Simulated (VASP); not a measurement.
A run of VASP 6.6.1:

File INCAR:

```
PREC     = Accurate       # precision mode
ENCUT    = 600            # plane-wave cutoff, eV
EDIFF    = 1E-7           # SCF threshold, eV
ISMEAR   = 0              # smearing method
SIGMA    = 0.2            # smearing width, eV
LREAL    = False          # projectors in reciprocal space
LASPH    = True           # aspherical terms in the spheres
NELM     = 120            # most SCF steps
ALGO     = Normal         # electronic algorithm
ISIF     = 3              # what is computed and relaxed
LWAVE    = False          # write WAVECAR
LCHARG   = False          # write CHGCAR
GGA      = PE             # functional
IBRION   = 2              # ionic algorithm
NSW      = 36             # ionic steps
EDIFFG   = -0.08          # ionic threshold
GGA_COMPAT= False        
NELMIN   = 4
```

File KPOINTS:

```
regular mesh
0
Gamma
  7 7 7
```

File POSCAR:

```
MgW
1.0
    0.0000000000      2.5588562900      2.5588562900
    2.5588562900      0.0000000000      2.5588562900
    2.5588562900      2.5588562900      0.0000000000
Mg W
1 1
Direct
    0.0000000000      0.0000000000      0.0000000000
    0.5000000000      0.5000000000      0.5000000000
```

Potentials or basis: VASP PAW PBE potentials, release 64 (Mg, W_sv).

Command:

```sh
$ cat potpaw_PBE.64/Mg/POTCAR potpaw_PBE.64/W_sv/POTCAR > POTCAR
$ mpirun -np 1 vasp_std > vasp.out
```

Hardware: 1 thread of AMD EPYC (Zen 3), with other jobs on the host.

**Question.** How long does it take, and how much memory?

**Answer.** Run time: 42 s on 1 thread of AMD EPYC (Zen 3), with other jobs on the host, peak memory 0.15 GiB. Counts: scf iterations 31, k points 20, ion steps 3.
